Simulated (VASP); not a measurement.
# Hf3Si4O16 (a cell with a defect) in VASP: a series of runs, part 2 of 2

VASP 6.6.1. The steps go on from the part before.

## 3. Single point, PBE, collinear spin

Contents of INCAR:

```
PREC = Accurate
ENCUT = 520
EDIFF = 1E-6
ISMEAR = -1
SIGMA = 0.01
LREAL = F
LASPH = T
NELM = 200
ALGO = Normal
ISIF = 2
LWAVE = F
LCHARG = F
ISPIN = 2
MAGMOM = 0 0 0 0 0 0 0 0.17 0 0.04 0 0 0.04 0.17 0 0.17 0 0.04 0 0.04 0 0 0.17
LORBIT = 11
NUPDOWN = 1.0
LMAXMIX = 4
GGA = PE
NBANDS = 92
NELECT = 145.0
GGA_COMPAT = F
```

Contents of KPOINTS:

```
regular mesh
0
Gamma
  1 1 1
```

Contents of POSCAR:

```
Hf3Si4O16
1.0
    6.6465279200      0.0000000000      0.0000000000
    0.0000000000      6.6465279200      0.0000000000
    0.0000000000      0.0000000000      6.0147349600
Hf Si O
3 4 16
Direct
   -0.0002374534     -0.0001676512      0.0099561748
   -0.5002103930      0.4998310467      0.4930710634
    0.4997826901     -0.0001632265      0.7515329559
   -0.0002198614      0.4998157586      0.7516292032
    0.4997847971     -0.0001804586      0.2515539828
   -0.0002361875     -0.0001752819      0.4997099313
    0.4997989211      0.4998463659      0.0033201444
   -0.0073040519      0.8227062324      0.3173910238
    0.5015193877      0.3044406681      0.8380475571
    0.2087803416      0.4976200995      0.6094156362
    0.6847344972      0.0018453511      0.0772786497
    0.3148516608     -0.0022922104      0.0772476605
    0.7908167183      0.5019782422      0.6093604911
    0.0068937349      0.1769004796      0.3173287023
    0.4980821516      0.6952261490      0.8380053699
    0.3226911973      0.4927572053      0.1856398514
    0.8043771971      0.0015666818      0.6649689296
   -0.0025199102      0.7088100691      0.8938195537
    0.5018584925      0.1847782087      0.4257989026
    0.0020514150      0.2908274919      0.8938620928
    0.4977000049      0.8149069540      0.4258661103
    0.1951501754     -0.0017964111      0.6649988620
    0.6769170002      0.5069799325      0.1856221866
```

Potentials or basis: VASP PAW PBE potentials, release 64 (Hf_pv, Si, O).

Launch:

```console
$ cat potpaw_PBE.64/Hf_pv/POTCAR potpaw_PBE.64/Si/POTCAR potpaw_PBE.64/O/POTCAR > POTCAR
$ mpirun -np 1 vasp_gam > vasp.out
```

OUTCAR:

```text
PREC = Accurate
   ENCUT = 520
   EDIFF = 1E-6
   ISMEAR = -1
   LREAL = F
   LASPH = T
   NELM = 200
   ISIF = 2
   ISPIN = 2
   LORBIT = 11
   NUPDOWN = 1.0
   GGA = PE
   NELECT = 145.0

 ion  position               nearest neighbor table
   1  1.000  1.000  0.010-  20 2.06  18 2.06  11 2.13  12 2.13  14 2.19   8 2.19  22 2.45  17 2.45
                             6 2.95   6 3.07   3 3.67   3 3.67
   2  0.500  0.500  0.493-  13 2.06  10 2.06  19 2.13  21 2.13  16 2.19  23 2.19  15 2.45   9 2.45
                             7 2.95   7 3.07   3 3.67   3 3.67
   3  0.500  1.000  0.752-  15 2.09   9 2.09  17 2.09  22 2.09  21 2.31  12 2.31  19 2.31  11 2.31
                             5 3.01   5 3.01   1 3.67   2 3.67   1 3.67   2 3.67
   4  1.000  0.500  0.752-  18 1.63  13 1.63  20 1.63  10 1.63
   5  0.500  1.000  0.252-  19 1.62  21 1.62  11 1.62  12 1.62   3 3.01   3 3.01
   6  1.000  1.000  0.500-   8 1.61  14 1.61  17 1.64  22 1.64   1 2.95   1 3.07
   7  0.500  0.500  0.003-  23 1.61  16 1.61   9 1.64  15 1.64   2 2.95   2 3.07
   8  0.993  0.823  0.317-   6 1.61   1 2.19
   9  0.502  0.304  0.838-   7 1.64   3 2.09   2 2.45
  10  0.209  0.498  0.609-   4 1.63   2 2.06
  11  0.685  0.002  0.077-   5 1.62   1 2.13   3 2.31
  12  0.315  0.998  0.077-   5 1.62   1 2.13   3 2.31
  13  0.791  0.502  0.609-   4 1.63   2 2.06
  14  0.007  0.177  0.317-   6 1.61   1 2.19
  15  0.498  0.695  0.838-   7 1.64   3 2.09   2 2.45
  16  0.323  0.493  0.186-   7 1.61   2 2.19
  17  0.804  0.002  0.665-   6 1.64   3 2.09   1 2.45
  18  0.997  0.709  0.894-   4 1.63   1 2.06
  19  0.502  0.185  0.426-   5 1.62   2 2.13   3 2.31
  20  0.002  0.291  0.894-   4 1.63   1 2.06
  21  0.498  0.815  0.426-   5 1.62   2 2.13   3 2.31
  22  0.195  0.998  0.665-   6 1.64   3 2.09   1 2.45
  23  0.677  0.507  0.186-   7 1.61   2 2.19

  LATTYP: Found a simple tetragonal cell.
 ALAT       =     6.6465279200
 C/A-ratio  =     0.9049439094

  Lattice vectors:

 A1 = (   6.6465279200,   0.0000000000,   0.0000000000)
 A2 = (   0.0000000000,   6.6465279200,   0.0000000000)
 A3 = (   0.0000000000,   0.0000000000,   6.0147349600)

Analysis of symmetry for initial positions (statically):
=====================================================================
 Subroutine PRICEL returns:
 Original cell was already a primitive cell.

 Routine SETGRP: Setting up the symmetry group for a
 simple tetragonal supercell.

 Subroutine GETGRP returns: Found  1 space group operations
 (whereof  1 operations were pure point group operations)
 out of a pool of 16 trial point group operations.

The static configuration has the point symmetry C_1 .

Analysis of symmetry for dynamics (positions and initial velocities):
=====================================================================
 Subroutine PRICEL returns:
 Original cell was already a primitive cell.

 Routine SETGRP: Setting up the symmetry group for a
 simple tetragonal supercell.

 Subroutine GETGRP returns: Found  1 space group operations
 (whereof  1 operations were pure point group operations)
 out of a pool of 16 trial point group operations.

The dynamic configuration has the point symmetry C_1 .

Analysis of structural, dynamic, and magnetic symmetry:
[... 139 lines left out ...]
   PSTRESS=    0.0 pullay stress
   NELECT =     145.0000    total number of electrons
   NUPDOWN=       1.0000    fix difference up-down
   EMIN   =  10.00;   EMAX   =-10.00  energy-range for DOS
   EFERMI =   0.00;   METHOD = LEGACY
   ISMEAR =    -1;   SIGMA  =   0.01  broadening in eV -4-tet -1-fermi 0-gaus
   EFERMI_NEDOS =   21; number of points for ismear=-14 and -15
   IALGO  =     38    algorithm
   IMIX   =      4    mixing-type and parameters
     AMIX     =   0.40;   BMIX     =  1.00
     AMIX_MAG =   1.60;   BMIX_MAG =  1.00
  volume/ion in A,a.u.               =      11.55        77.96
  Fermi-wavevector in a.u.,A,eV,Ry     =   1.337813  2.528100 24.350944  1.789744
  Thomas-Fermi vector in A             =   2.466332
   LORBIT       =     11    0 simple, 1 ext, 2 COOP (PROOUT), +10 PAW based schemes
   GGA     = PE    functional components
   LHFCALC =     F    Hartree Fock is set to
   AEXX    =    0.0000 exact exchange contribution
   IVDW    =     0    specifies the selected vdW correction
   LEPSILON=     F    determine dielectric tensor
   LRPA    =     F    only Hartree local field effects (RPA)
 spin polarized calculation
  energy-cutoff  :      520.00
  volume of cell :      265.71
 maximum number of plane-waves:      3592
 NGX is ok and might be reduce to    50
   NGX = 25   NGY = 25   NGZ = 23

 number of electron     145.0000004 magnetization       0.9999995

 Free energy of the ion-electron system (eV)
  ---------------------------------------------------
  ext. energy  EPLUGINS =         0.00000000
  ---------------------------------------------------
  free energy    TOTEN  =      -180.37373961 eV

  energy without entropy =     -180.37069353  energy(sigma->0) =     -180.37221657

 E-fermi :   2.7960     XC(G=0): -10.5882

 val. band max:        2.7628762840   @ k =   0.0000   0.0000   0.0000
 cond. band min:       2.8291067646   @ k =   0.0000   0.0000   0.0000
 fundamental gap:      0.0662304806
 Fermi energy:         2.8270543301

 spin component 1

 k-point     1 :       0.0000    0.0000    0.0000
  band No.  band energies     occupation
      1     -27.9577      1.00000
      2     -27.9497      1.00000
      3     -27.9453      1.00000
      4     -27.4392      1.00000
      5     -27.4371      1.00000
      6     -27.3299      1.00000
[... 76 lines left out ...]
     83       8.7810      0.00000
     84       8.9067      0.00000
 Fermi energy:         2.7959915254

 spin component 2

 k-point     1 :       0.0000    0.0000    0.0000
  band No.  band energies     occupation
      1     -27.9588      1.00000
      2     -27.9507      1.00000
      3     -27.9465      1.00000
      4     -27.4420      1.00000
      5     -27.4399      1.00000
      6     -27.3307      1.00000
[... 76 lines left out ...]
     83       8.8026      0.00000
     84       8.9243      0.00000
 [bands above 84 left out]

------------------------ aborting loop because EDIFF is reached ----------------------------------------

  FORCE on cell =-STRESS in cart. coord.  units (eV):
  Direction    XX          YY          ZZ          XY          YZ          ZX
  --------------------------------------------------------------------------------------
  -------------------------------------------------------------------------------------
  Total       25.5777718     25.6195744     35.7166316     -1.0218021      0.0017989      0.0025304
  in kB      154.2293857    154.4814477    215.3648957     -6.1612839      0.0108472      0.0152576
  external PRESSURE =     174.6919097 kB  Pullay stress =       0.0000000 kB

 VOLUME and BASIS-vectors are now :
 -----------------------------------------------------------------------------
  energy-cutoff  :      520.00
  volume of cell :      265.71
      direct lattice vectors                 reciprocal lattice vectors
     6.646527920  0.000000000  0.000000000     0.150454495  0.000000000  0.000000000
     0.000000000  6.646527920  0.000000000     0.000000000  0.150454495  0.000000000
     0.000000000  0.000000000  6.014734960     0.000000000  0.000000000  0.166258365

 POSITION                                       TOTAL-FORCE (eV/Angst)
 -----------------------------------------------------------------------------------
      6.64495      6.64541      0.05988         0.002335     -0.001303      0.050812
      3.32187      3.32214      2.96569        -0.000692     -0.000137     -0.055763
      3.32182      6.64544      4.52027        -0.001911     -0.000022      0.001015
      6.64507      3.32204      4.52085         0.001146     -0.001357     -0.000101
      3.32183      6.64533      1.51303        -0.001469     -0.000720     -0.004813
      6.64496      6.64536      3.00562         0.002958      0.001410      0.083714
[... 15 lines left out ...]
      1.29707      6.63459      3.99979         0.140305      0.001243      0.096905
      4.49915      3.36966      1.11647         0.003045     -0.001726      0.145048
 -----------------------------------------------------------------------------------
    total drift:                                0.000061      0.000031     -0.000441

  FREE ENERGIE OF THE ION-ELECTRON SYSTEM (eV)
  ---------------------------------------------------
  free  energy   TOTEN  =      -180.3737396143 eV

  energy  without entropy=     -180.3706935278  energy(sigma->0) =     -180.37221657

 total charge

# of ion       s       p       d       tot
------------------------------------------
    1        0.282   6.640   1.458   8.380
    2        0.282   6.640   1.457   8.379
    3        0.276   6.645   1.454   8.375
    4        0.640   1.038   0.000   1.679
    5        0.669   1.063   0.000   1.732
    6        0.682   1.060   0.000   1.742
[... 15 lines left out ...]
   22        1.549   3.644   0.000   5.193
   23        1.573   3.541   0.000   5.115
--------------------------------------------------
tot         28.416  81.978   4.369 114.763

 magnetization (x)

# of ion       s       p       d       tot
------------------------------------------
    1       -0.001   0.005  -0.003   0.001
    2       -0.001   0.005  -0.003   0.001
    3       -0.000  -0.000  -0.002  -0.002
    4       -0.001  -0.002   0.000  -0.003
    5       -0.000   0.000   0.000  -0.000
    6       -0.002  -0.001   0.000  -0.003
[... 15 lines left out ...]
   22       -0.000   0.001   0.000   0.001
   23        0.004   0.169   0.000   0.172
--------------------------------------------------
tot          0.008   0.856  -0.008   0.856
```

It took 3.6 min on 1 thread of Intel Xeon (Emerald Rapids), shared host; peak memory 0.42 GiB.

Results:

| Item | Value |
| --- | --- |
| Free energy | -180.3737 eV |
| Largest force | 0.202 eV/Å |
| Net moment | 1.00 μB per cell |
| Site moments | Hf +0.00, -0.00 (each value once); Si -0.00; O +0.17, +0.00, +0.04 (each value once) μB |
| Valence electrons inside the program's atomic spheres | Hf 8.38; Si 1.68, 1.73, 1.74 (each value once); O 5.11, 5.19, 5.17, 5.21, 5.12 (each value once) |

Forces in eV/Å, atoms in the order of the input:
```
Hf   0.002 -0.001  0.051
Hf  -0.001  0.000 -0.056
Hf  -0.002  0.000  0.001
Si   0.001 -0.001  0.000
Si  -0.001 -0.001 -0.005
Si   0.003  0.001  0.084
Si   0.000  0.000 -0.064
O    0.001 -0.001 -0.145
O   -0.005 -0.140 -0.093
O    0.188  0.004 -0.073
O    0.130  0.001 -0.118
O   -0.130  0.001 -0.117
O   -0.189 -0.004 -0.072
O   -0.002  0.001 -0.144
O    0.005  0.138 -0.094
O   -0.003  0.001  0.144
O   -0.140 -0.005  0.098
O    0.007  0.187  0.064
O    0.000  0.133  0.116
O   -0.007 -0.182  0.063
O    0.000 -0.133  0.116
O    0.140  0.001  0.097
O    0.003 -0.002  0.145
```

Caveat: the k points lie up to 1.04 Å⁻¹ apart, too coarse for converged energies, forces and pressures; the cell carries a net charge on a neutralising background, which shifts energy and pressure; the cell is charged against a uniform background, so pressure and absolute levels hang on convention; spin-orbit coupling is left out, which moves the levels of the heavy elements; the total moment is fixed, so each spin has its own Fermi level and the state may be an excited one.
